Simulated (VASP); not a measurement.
# AlInAsP (Pmn2_1) in VASP: further runs, part 2 of 2

VASP 6.6.1. The steps go on from the part before.

### Step 3. Single point, PBE

This run uses another cell than the first one, of 25.69 Å³/atom.

The input, INCAR:

```
PREC = Accurate
ENCUT = 400
EDIFF = 1E-6
ISMEAR = 0
SIGMA = 0.03
LREAL = F
LASPH = T
NELM = 120
ALGO = Normal
ISIF = 2
LWAVE = F
LCHARG = F
GGA = PE
NBANDS = 36
GGA_COMPAT = F
```

The input, KPOINTS:

```
Automatic mesh
0
Gamma
  6 4 4
```

The input, POSCAR:

```
AlInAsP
1.0
    4.2141259796      0.0000000000      0.0000000000
    0.0000000000      5.9596741394      0.0000000000
    0.0000000000      0.0000000000      8.1845420571
Al As In P
2 2 2 2
Direct
    0.0000000000      0.0000000000      0.0000000000
    0.5000000000      0.5000000000      0.2427513791
    0.5000000000      0.2500000000      0.0000000000
    0.0000000000      0.7500000000      0.2427513791
    0.0000000000      0.0000000000      0.4926554037
    0.5000000000      0.5000000000      0.7500959753
    0.5000000000      0.2500000000      0.4926554037
    0.0000000000      0.7500000000      0.7500959753
```

Potentials or basis: VASP PAW PBE potentials, release 64 (Al, As, In_d, P).

Started as:

```sh
$ cat potpaw_PBE.64/Al/POTCAR potpaw_PBE.64/As/POTCAR potpaw_PBE.64/In_d/POTCAR potpaw_PBE.64/P/POTCAR > POTCAR
$ mpirun -np 1 vasp_std > vasp.out
```

OUTCAR:

```text
PREC = Accurate
   ENCUT = 400
   EDIFF = 1E-6
   ISMEAR = 0
   LREAL = F
   LASPH = T
   NELM = 120
   ISIF = 2
   GGA = PE

 ion  position               nearest neighbor table
   1  0.000  0.000  0.000-   4 2.48   8 2.53   3 2.58   3 2.58
   2  0.500  0.500  0.243-   3 2.48   7 2.53   4 2.58   4 2.58
   3  0.500  0.250  0.000-   2 2.48   6 2.53   1 2.58   1 2.58
   4  0.000  0.750  0.243-   1 2.48   5 2.53   2 2.58   2 2.58
   5  0.000  0.000  0.493-   4 2.53   8 2.58   7 2.58   7 2.58
   6  0.500  0.500  0.750-   3 2.53   7 2.58   8 2.58   8 2.58
   7  0.500  0.250  0.493-   2 2.53   6 2.58   5 2.58   5 2.58
   8  0.000  0.750  0.750-   1 2.53   5 2.58   6 2.58   6 2.58

  LATTYP: Found a simple orthorhombic cell.
 ALAT       =     4.2141259796
 B/A-ratio  =     1.4142135684
 C/A-ratio  =     1.9421683397

  Lattice vectors:

 A1 = (   4.2141259796,   0.0000000000,   0.0000000000)
 A2 = (   0.0000000000,   5.9596741394,   0.0000000000)
 A3 = (   0.0000000000,   0.0000000000,   8.1845420571)

Analysis of symmetry for initial positions (statically):
=====================================================================
 Subroutine PRICEL returns:
 Original cell was already a primitive cell.

 Routine SETGRP: Setting up the symmetry group for a
 simple orthorhombic supercell.

 Subroutine GETGRP returns: Found  4 space group operations
 (whereof  2 operations were pure point group operations)
 out of a pool of  8 trial point group operations.

The static configuration has the point symmetry C_1h.
 The point group associated with its full space group is C_2v.

Analysis of symmetry for dynamics (positions and initial velocities):
=====================================================================
 Subroutine PRICEL returns:
 Original cell was already a primitive cell.

 Routine SETGRP: Setting up the symmetry group for a
 simple orthorhombic supercell.

 Subroutine GETGRP returns: Found  4 space group operations
 (whereof  2 operations were pure point group operations)
[... 135 lines left out ...]
     AMIX_MAG =   1.60;   BMIX_MAG =  1.00
  volume/ion in A,a.u.               =      25.69       173.39
  Fermi-wavevector in a.u.,A,eV,Ry     =   1.035383  1.956591 14.585697  1.072019
  Thomas-Fermi vector in A             =   2.169724
   LORBIT       =      0    0 simple, 1 ext, 2 COOP (PROOUT), +10 PAW based schemes
   GGA     = PE    functional components
   LHFCALC =     F    Hartree Fock is set to
   AEXX    =    0.0000 exact exchange contribution
   IVDW    =     0    specifies the selected vdW correction
   LEPSILON=     F    determine dielectric tensor
   LRPA    =     F    only Hartree local field effects (RPA)
 non-spin polarized calculation
 Gauss-broadening in eV      SIGMA  =   0.03
  energy-cutoff  :      400.00
  volume of cell :      205.55
 maximum number of plane-waves:      3778
 NGX is ok and might be reduce to    28
   NGX = 13   NGY = 19   NGZ = 27

 number of electron      52.0000047 magnetization

 Free energy of the ion-electron system (eV)
  ---------------------------------------------------
  ext. energy  EPLUGINS =         0.00000000
  ---------------------------------------------------
  free energy    TOTEN  =       -35.32595940 eV

  energy without entropy =      -35.32595940  energy(sigma->0) =      -35.32595940

 E-fermi :   4.1282     XC(G=0):  -8.8767

 val. band max:        3.9959036653   @ k =   0.0000   0.0000   0.0000
 cond. band min:       4.7657047709   @ k =   0.0000   0.0000   0.0000
 fundamental gap:      0.7698011057
 Fermi energy:         4.1281603287

 k-point     1 :       0.0000    0.0000    0.0000
  band No.  band energies     occupation
      1     -10.1981      2.00000
      2     -10.1900      2.00000
      3     -10.1670      2.00000
      4     -10.0741      2.00000
      5     -10.0557      2.00000
      6     -10.0352      2.00000
[... 925 lines left out ...]
     35       9.0207      0.00000
     36       9.0207      0.00000

 [... further k-points ...]
[... 5 lines left out ...]
  --------------------------------------------------------------------------------------
  -------------------------------------------------------------------------------------
  Total       -3.8809061     -2.4701696      0.9810253      0.0000000      0.0000000      0.0000000
  in kB      -30.2495769    -19.2536444      7.6465650      0.0000000      0.0000000      0.0000000
  external PRESSURE =     -13.9522188 kB  Pullay stress =       0.0000000 kB

 VOLUME and BASIS-vectors are now :
 -----------------------------------------------------------------------------
  energy-cutoff  :      400.00
  volume of cell :      205.55
      direct lattice vectors                 reciprocal lattice vectors
     4.214125980  0.000000000  0.000000000     0.237297130  0.000000000  0.000000000
     0.000000000  5.959674139  0.000000000     0.000000000  0.167794409  0.000000000
     0.000000000  0.000000000  8.184542057     0.000000000  0.000000000  0.122181546

 POSITION                                       TOTAL-FORCE (eV/Angst)
 -----------------------------------------------------------------------------------
      0.00000      0.00000      0.00000         0.000000     -0.127918     -0.648593
      2.10706      2.97984      1.98681         0.000000     -0.127918      0.648593
      2.10706      1.48992      0.00000         0.000000     -1.091240      0.844616
      0.00000      4.46976      1.98681         0.000000     -1.091240     -0.844616
      0.00000      0.00000      4.03216         0.000000      0.542568      0.796773
      2.10706      2.97984      6.13919         0.000000      0.542568     -0.796773
      2.10706      1.48992      4.03216         0.000000      0.676590     -0.664145
      0.00000      4.46976      6.13919         0.000000      0.676590      0.664145
 -----------------------------------------------------------------------------------
    total drift:                                0.000000      0.000019      0.000183

  FREE ENERGIE OF THE ION-ELECTRON SYSTEM (eV)
  ---------------------------------------------------
  free  energy   TOTEN  =       -35.3259594017 eV

  energy  without entropy=      -35.3259594017  energy(sigma->0) =      -35.32595940
```

It took 7.7 min on 1 thread of Intel Xeon 8259CL, shared host; peak memory 0.34 GiB.

What came out:

* Free energy: -35.3260 eV
* Pressure: -1.4 GPa
* Largest force: 1.380 eV/Å
* Band gap on the k mesh: 0.77 eV

Forces on the atoms (eV/Å):
```
Al   0.000 -0.128 -0.649
Al   0.000 -0.128  0.649
As   0.000 -1.091  0.845
As   0.000 -1.091 -0.845
In   0.000  0.543  0.797
In   0.000  0.543 -0.797
P    0.000  0.677 -0.664
P    0.000  0.677  0.664
```

Stress tensor (GPa, compression positive):
```
-3.02  0.00  0.00
 0.00 -1.93  0.00
 0.00  0.00  0.76
```

Levels at points of the mesh, in eV from the valence-band top:
| k point | band 22 | band 23 | band 24 | band 25 | band 26 | band 27 | band 28 | band 29 | band 30 | band 31 |
| --- | --- | --- | --- | --- | --- | --- | --- | --- | --- | --- |
| (0.00, 0.00, 0.00) | -0.98 | -0.95 | -0.13 | -0.09 | 0.00 | 0.77 | 1.61 | 2.30 | 2.90 | 2.94 |
| (0.50, 0.00, 0.00) | -2.18 | -2.16 | -2.16 | -0.84 | -0.84 | 1.60 | 1.60 | 2.13 | 2.13 | 3.20 |
| (0.00, 0.50, 0.00) | -1.24 | -0.95 | -0.95 | -0.88 | -0.88 | 1.40 | 1.40 | 2.50 | 2.50 | 3.20 |
| (0.50, 0.50, 0.00) | -2.69 | -0.91 | -0.91 | -0.80 | -0.80 | 1.58 | 1.58 | 4.14 | 4.14 | 4.30 |
| (0.00, 0.00, 0.50) | -1.79 | -1.13 | -0.96 | -0.34 | -0.18 | 2.00 | 2.21 | 2.32 | 2.37 | 3.94 |
| (0.50, 0.00, 0.50) | -2.38 | -2.00 | -2.00 | -1.97 | -1.97 | 2.63 | 2.63 | 2.94 | 2.94 | 3.21 |
| (0.00, 0.50, 0.50) | -1.30 | -1.29 | -1.29 | -1.05 | -1.05 | 2.33 | 2.33 | 2.48 | 2.48 | 4.10 |
| (0.50, 0.50, 0.50) | -2.50 | -1.55 | -1.55 | -1.44 | -1.44 | 2.90 | 2.90 | 3.30 | 3.30 | 3.97 |

Caveat: semilocal functionals underestimate gaps, and a narrow one can read as zero; spin-orbit coupling is left out, which moves the levels of the heavy elements; forces of over 1 eV/Å act on the atoms, so gaps and moduli don't describe the material at rest.
